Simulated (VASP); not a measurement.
# Nb16N (a cell with a defect) in VASP: single point with PBE

Aim: the single point of Nb16N (a cell with a defect) with PBE.

Program: VASP 6.6.1. These are calculated values, not measurements. Logs are shortened: lines on timing, memory, paths and dates and some standing lists are left out, and cuts for length are marked.

### Step 1. The cell of the first run

The cell holds a defect, 17 atoms: a = 6.600 Å, b = 6.600 Å, c = 6.600 Å, α = 90.00°, β = 90.00°, γ = 90.00°.

### Step 2. Single point, PBE

File INCAR:

```
SYSTEM = Nb16N
PREC = Accurate
ENCUT = 520
EDIFF = 1E-6
ISMEAR = -1
SIGMA = 0.1
LREAL = .FALSE.
LASPH = .TRUE.
NELM = 120
ALGO = Normal
ISIF = 2
LWAVE = .FALSE.
LCHARG = .FALSE.
GGA = PE
NBANDS = 120
GGA_COMPAT = .FALSE.
```

File KPOINTS:

```
Automatic mesh
0
G
  2 2 2
  0 0 0
```

File POSCAR:

```
Nb16N
1.0
    6.6000000000      0.0000000000      0.0000000000
    0.0000000000      6.6000000000      0.0000000000
    0.0000000000      0.0000000000      6.6000000000
Nb N
16 1
Direct
    0.0570909091      0.0072272727     -0.0090757576
    0.4582272727      0.0124696970      0.0052575758
   -0.0174696970      0.5169545455     -0.0221212121
    0.0056818182     -0.0063484848      0.5010000000
    0.2484545455      0.2742121212      0.2590909091
    0.4923787879      0.5020757576      0.0118636364
    0.5204242424     -0.0103484848      0.5147424242
    0.7520303030      0.2706060606      0.2580454545
   -0.0205303030      0.4944242424      0.4941515152
    0.2423030303      0.7496969697      0.2527424242
    0.2555303030      0.2388030303      0.7345909091
    0.4882575758      0.5113030303      0.4950151515
    0.7521515152      0.7822727273      0.2439545455
    0.7518939394      0.2743181818      0.7648030303
    0.2573333333      0.7334242424      0.7372575758
    0.7505757576      0.7684090909      0.7553484848
    0.7704393939     -0.0129090909     -0.0064090909
```

Potentials or basis: VASP PAW PBE potentials, release 64 (Nb_sv, N).

Started as:

```
$ cat potpaw_PBE.64/Nb_sv/POTCAR potpaw_PBE.64/N/POTCAR > POTCAR
$ mpirun -np 1 vasp_std > vasp.out
```

OUTCAR:

```text
SYSTEM = Nb16N
   PREC = Accurate
   ENCUT = 520
   EDIFF = 1E-6
   ISMEAR = -1
   LREAL = .FALSE.
   LASPH = .TRUE.
   NELM = 120
   ISIF = 2
   GGA = PE

 ion  position               nearest neighbor table
   1  0.057  0.007  0.991-  17 1.90  11 2.63   2 2.65  10 2.71  15 2.80   5 2.80  16 3.00  13 3.01

   2  0.458  0.012  0.005-  17 2.07   1 2.65  11 2.69  10 2.78   5 2.78  15 2.88  13 2.92  16 3.01
                            14 3.04
   3  0.983  0.517  0.978-  14 2.62  16 2.69  15 2.80   8 2.89  13 2.91  10 2.93   5 3.02  11 3.03

   4  0.006  0.994  0.501-  13 2.76  11 2.78  10 2.78  16 2.80  15 2.85   5 2.92   8 2.95  14 3.04

   5  0.248  0.274  0.259-  12 2.72   6 2.74   9 2.77   2 2.78   1 2.80   4 2.92   3 3.02
   6  0.492  0.502  0.012-   5 2.74  14 2.80   8 2.81  10 2.81  15 2.83  13 2.95  11 2.97  16 2.98

   7  0.520  0.990  0.515-  16 2.64  13 2.72  11 2.80  15 2.83  14 2.93   8 2.94  10 2.98
   8  0.752  0.271  0.258-   9 2.62   6 2.81  12 2.83   3 2.89   7 2.94   4 2.95
   9  0.979  0.494  0.494-   8 2.62  14 2.75   5 2.77  10 2.90  15 2.90  16 2.92  13 2.93  11 2.95

  10  0.242  0.750  0.253-   1 2.71  12 2.77   2 2.78   4 2.78   6 2.81   9 2.90   3 2.93   7 2.98

  11  0.256  0.239  0.735-   1 2.63   2 2.69   4 2.78   7 2.80  12 2.85   9 2.95   6 2.97   3 3.03

  12  0.488  0.511  0.495-  15 2.65   5 2.72  10 2.77   8 2.83  11 2.85  14 2.94  16 2.97  13 3.00

  13  0.752  0.782  0.244-  17 2.14   7 2.72   4 2.76   3 2.91   2 2.92   9 2.93   6 2.95  12 3.00
                             1 3.01
  14  0.752  0.274  0.765-   3 2.62   9 2.75   6 2.80   7 2.93  12 2.94   2 3.04   4 3.04
  15  0.257  0.733  0.737-  12 2.65   1 2.80   3 2.80   6 2.83   7 2.83   4 2.85   2 2.88   9 2.90

  16  0.751  0.768  0.755-  17 2.14   7 2.64   3 2.69   4 2.80   9 2.92  12 2.97   6 2.98   1 3.00
                             2 3.01
  17  0.770  0.987  0.994-   1 1.90   2 2.07  13 2.14  16 2.14

  LATTYP: Found a simple cubic cell.
 ALAT       =     6.6000000000

  Lattice vectors:

 A1 = (   6.6000000000,   0.0000000000,   0.0000000000)
 A2 = (   0.0000000000,   6.6000000000,   0.0000000000)
 A3 = (   0.0000000000,   0.0000000000,   6.6000000000)

Analysis of symmetry for initial positions (statically):
=====================================================================
 Subroutine PRICEL returns:
 Original cell was already a primitive cell.

 Routine SETGRP: Setting up the symmetry group for a
 simple cubic supercell.

 Subroutine GETGRP returns: Found  1 space group operations
 (whereof  1 operations were pure point group operations)
 out of a pool of 48 trial point group operations.

The static configuration has the point symmetry C_1 .

[... 133 lines left out ...]
   POTIM  = 0.5000    time-step for ionic-motion
   TEBEG  =    0.0;   TEEND  =   0.0 temperature during run
   PSTRESS=    0.0 pullay stress
   NELECT =     213.0000    total number of electrons
   NUPDOWN=      -1.0000    fix difference up-down
   EMIN   =  10.00;   EMAX   =-10.00  energy-range for DOS
   EFERMI =   0.00;   METHOD = LEGACY
   ISMEAR =    -1;   SIGMA  =   0.10  broadening in eV -4-tet -1-fermi 0-gaus
   EFERMI_NEDOS =   21; number of points for ismear=-14 and -15
   IALGO  =     38    algorithm
   IMIX   =      4    mixing-type and parameters
     AMIX     =   0.40;   BMIX     =  1.00
     AMIX_MAG =   1.60;   BMIX_MAG =  1.00
  volume/ion in A,a.u.               =      16.91       114.12
  Fermi-wavevector in a.u.,A,eV,Ry     =   1.481349  2.799344 29.856560  2.194395
  Thomas-Fermi vector in A             =   2.595270
   LORBIT       =      0    0 simple, 1 ext, 2 COOP (PROOUT), +10 PAW based schemes
   GGA     = PE    functional components
   LHFCALC =     F    Hartree Fock is set to
   AEXX    =    0.0000 exact exchange contribution
   IVDW    =     0    specifies the selected vdW correction
   LEPSILON=     F    determine dielectric tensor
   LRPA    =     F    only Hartree local field effects (RPA)
 non-spin polarized calculation
  energy-cutoff  :      520.00
  volume of cell :      287.50
 maximum number of plane-waves:      7809
 NGX is ok and might be reduce to    50

 number of electron     213.0000001 magnetization

 Free energy of the ion-electron system (eV)
  ---------------------------------------------------
  ext. energy  EPLUGINS =         0.00000000
  ---------------------------------------------------
  free energy    TOTEN  =      -173.13989128 eV

  energy without entropy =     -172.65227883  energy(sigma->0) =     -172.89608506

 E-fermi :  11.5687     XC(G=0): -12.6210

 val. band max:       11.5460486502   @ k =   0.0000   0.5000   0.0000
 cond. band min:      11.6223964585   @ k =   0.0000   0.5000   0.0000
 fundamental gap:      0.0763478084
 Fermi energy:        11.5687228705

 k-point     1 :       0.0000    0.0000    0.0000
  band No.  band energies     occupation
      1     -43.0224      2.00000
      2     -42.8983      2.00000
      3     -42.8893      2.00000
      4     -42.8677      2.00000
      5     -42.8334      2.00000
      6     -42.7552      2.00000
[... 957 lines left out ...]
    117      14.1813      0.00000
    118      14.2048      0.00000
 [bands above 118 left out]

------------------------ aborting loop because EDIFF is reached ----------------------------------------

  FORCE on cell =-STRESS in cart. coord.  units (eV):
  Direction    XX          YY          ZZ          XY          YZ          ZX
  --------------------------------------------------------------------------------------
  -------------------------------------------------------------------------------------
  Total       23.7334278      9.8737106     11.7396579      0.4840850     -0.9646440      0.3865024
  in kB      132.2632660     55.0248882     65.4235668      2.6977418     -5.3758339      2.1539268
  external PRESSURE =      84.2372403 kB  Pullay stress =       0.0000000 kB

 VOLUME and BASIS-vectors are now :
 -----------------------------------------------------------------------------
  energy-cutoff  :      520.00
  volume of cell :      287.50
      direct lattice vectors                 reciprocal lattice vectors
     6.600000000  0.000000000  0.000000000     0.151515152  0.000000000  0.000000000
     0.000000000  6.600000000  0.000000000     0.000000000  0.151515152  0.000000000
     0.000000000  0.000000000  6.600000000     0.000000000  0.000000000  0.151515152

 POSITION                                       TOTAL-FORCE (eV/Angst)
 -----------------------------------------------------------------------------------
      0.37680      0.04770      6.54010        -0.243760      0.391142      0.543777
      3.02430      0.08230      0.03470         2.132698      0.017116      0.246765
      6.48470      3.41190      6.45400         1.344294     -0.771898      1.381875
      0.03750      6.55810      3.30660         0.468535      0.723322     -0.126304
      1.63980      1.80980      1.71000        -0.304941     -1.050698     -0.024315
      3.24970      3.31370      0.07830        -0.247761      0.638567     -0.731257
[... 9 lines left out ...]
      4.95380      5.07150      4.98530        -0.220237     -0.416234      0.172948
      5.08490      6.51480      6.55770        -2.579184      1.067101      0.153245
 -----------------------------------------------------------------------------------
    total drift:                               -0.000230     -0.000344      0.000285

  FREE ENERGIE OF THE ION-ELECTRON SYSTEM (eV)
  ---------------------------------------------------
  free  energy   TOTEN  =      -173.1398912848 eV

  energy  without entropy=     -172.6522788308  energy(sigma->0) =     -172.89608506
```

Run time: 14 min. Hardware: 1 thread of Oxide Virtual Turin-like, shared host; peak memory 0.41 GiB.

Results:

| Quantity | Value |
| --- | --- |
| Free energy | -173.1399 eV |
| Pressure | 8.4 GPa |
| Largest force | 2.795 eV/Å |
| Band gap on the k mesh | zero (an odd number of electrons rules out a gap without spin polarisation) |

Forces on the atoms (eV/Å):
```
Nb  -0.244  0.391  0.544
Nb   2.133  0.017  0.247
Nb   1.344 -0.772  1.382
Nb   0.469  0.723 -0.126
Nb  -0.305 -1.051 -0.024
Nb  -0.248  0.639 -0.731
Nb  -1.210  1.154 -0.954
Nb  -0.297 -0.723 -0.874
Nb   1.092  0.900  0.043
Nb   0.311 -0.418  0.272
Nb  -0.063  1.727 -0.160
Nb   0.892 -0.625  0.434
Nb  -0.316 -1.018 -0.114
Nb  -0.279 -1.899 -0.291
Nb  -0.481  0.305  0.028
Nb  -0.220 -0.416  0.173
N   -2.579  1.067  0.153
```

Stress tensor (GPa, compression positive):
```
13.23  0.27  0.22
 0.27  5.50 -0.54
 0.22 -0.54  6.54
```

Caveat: the k points lie up to 0.48 Å⁻¹ apart, too coarse for converged energies and pressures of a metal; the atoms stand as in a frame of molecular dynamics.

The gap in the log of VASP goes by the Fermi energy; the results here count the filled bands.